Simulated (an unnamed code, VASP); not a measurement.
**Two plane-wave programs on K**

```
K
1.0
     2.43796   -4.04761    0.00000
     2.43796    4.04761    0.00000
     0.00000    0.00000    7.81180
K
2
Direct
  0.82061 0.17939 0.25000
  0.17939 0.82061 0.76920
```

Change from the starting cell: one atom moved.

Alike in both runs: task single point; functional PBEsol; k mesh 10 × 10 × 6; occupations gaussian, width 0.1 eV; no spin polarisation.

|  | VASP | unnamed code |
| --- | --- | --- |
| version | VASP 6.6.1 | unnamed code |
| potentials or method | VASP PAW PBE potentials, release 64 (K_sv), cutoff 520 eV | scalar-relativistic, plane waves, PAW |
| valence electrons in the cell | 18 | 18 |

```csv
,VASP,unnamed code,unnamed code less VASP
gap on the k mesh at the Fermi level (eV),none,none,-
pressure (GPa),-0.3,-0.2,+0.01
rms of the force components (eV/Å),0.029,0.030,+0.0011
```

VASP's potentials were made for PBE, not for PBEsol. Atom by atom the forces differ by 0.001 eV/Å (rms over components). A gap of «none» marks a metal or a gap that the smearing closes. With one functional, cell and mesh, what is left measures potentials, basis and numerics.

Cost of the runs:

|  | VASP | unnamed code |
| --- | --- | --- |
| wall time | not given | 16 s |
| run on | 1 core | 1 thread |
| processor | Intel Xeon 8259CL | not recorded |
| launch command | `mpirun -np 1 vasp_std > vasp.out` | `dft run input.yaml --threads 1 --pin off --max-ram 1331MiB --backend cpu --events-out ev --progress --plain --runs-dir out` |

Each time is that of a single run on a shared host, so it is rough. A run may also have computed things that aren't shown. The unnamed code was a development build.
